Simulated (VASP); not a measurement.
Set up this calculation in VASP 6.6.1, as the native input.

```
Task                   : single point
Functional             : PBEsol
Potentials or basis    : VASP PAW PBE potentials, release 64 (C, O)
Cutoff                 : 520 eV
k mesh                 : 2 × 2 × 1
Occupations            : gaussian, width 0.02 eV
Spin                   : no spin polarisation
Dipole correction      : no
Further INCAR settings : LREAL = Auto; ALGO = Normal; EDIFF = 1e-07; NBANDS = 60
```

The structure of C19O2 lies in POSCAR:

```
C19O2
1.0
    7.3980000000      0.0000000000      0.0000000000
   -3.6990000000      6.4068560000      0.0000000000
    0.0000000000      0.0000000000     13.0000000000
C O
19 2
Direct
    0.0015130503     -0.0137970949      0.0625469231
    0.2255634423      0.0975970117      0.0625200000
    0.0015213233      0.3195403487      0.0625083846
    0.2255700958      0.4309274315      0.0625667692
    0.0015015571      0.6528738901      0.0625509231
    0.2255705106      0.7642575391      0.0625204615
    0.3347547364     -0.0138273749      0.0625151538
    0.5588866053      0.0975793743      0.0626790769
    0.3347776248      0.3195133463      0.0626069231
    0.5588894218      0.4309372647      0.0626996923
    0.3347894746      0.6528365863      0.0625910769
    0.5588894133      0.7642338145      0.0626619231
    0.6682091340     -0.0138069281      0.0626770000
    0.8923231482      0.0976238579      0.0625589231
    0.6682125017      0.3195793694      0.0627018462
    0.8923189298      0.4309655157      0.0625608462
    0.6681995687      0.6528898105      0.0626676154
    0.8922945035      0.7642940625      0.0625998462
    0.6146175957      0.1444814742      0.3286276923
    0.4337272397      0.0726264177      0.3326303077
    0.7955515596      0.2163488613      0.3250859231
```

One way to write it, as run:

INCAR

```
SYSTEM = C19O2
  PREC = Accurate
  ENCUT = 520
  EDIFF = 1E-7
  ISMEAR = 0
  SIGMA = 0.02
  LREAL = Auto
  LASPH = .TRUE.
  NELM = 100
  ALGO = Normal
  ISIF = 2
  LWAVE = .FALSE.
  LCHARG = .FALSE.
  GGA = PS
  NBANDS = 60
```

KPOINTS

```
Automatic mesh
0
G
  2 2 1
  0 0 0
```

Potentials or basis: VASP PAW PBE potentials, release 64 (C, O).

Run with:

```bash
$ cat potpaw_PBE.64/C/POTCAR potpaw_PBE.64/O/POTCAR > POTCAR
$ mpirun -np 1 vasp_std > vasp.out
```

It gave:

```
Largest force          : 0.675 eV/Å
Band gap on the k mesh : 0.16 eV, direct
```

Caveat: the k points lie up to 0.49 Å⁻¹ apart; the PAW data sets were made with another functional, which shifts forces and pressure a little.

It took 4 min on 1 thread of Intel(R) Xeon(R) Platinum 8488C (Sapphire Rapids), with other jobs on the host, peak memory 0.62 GiB.
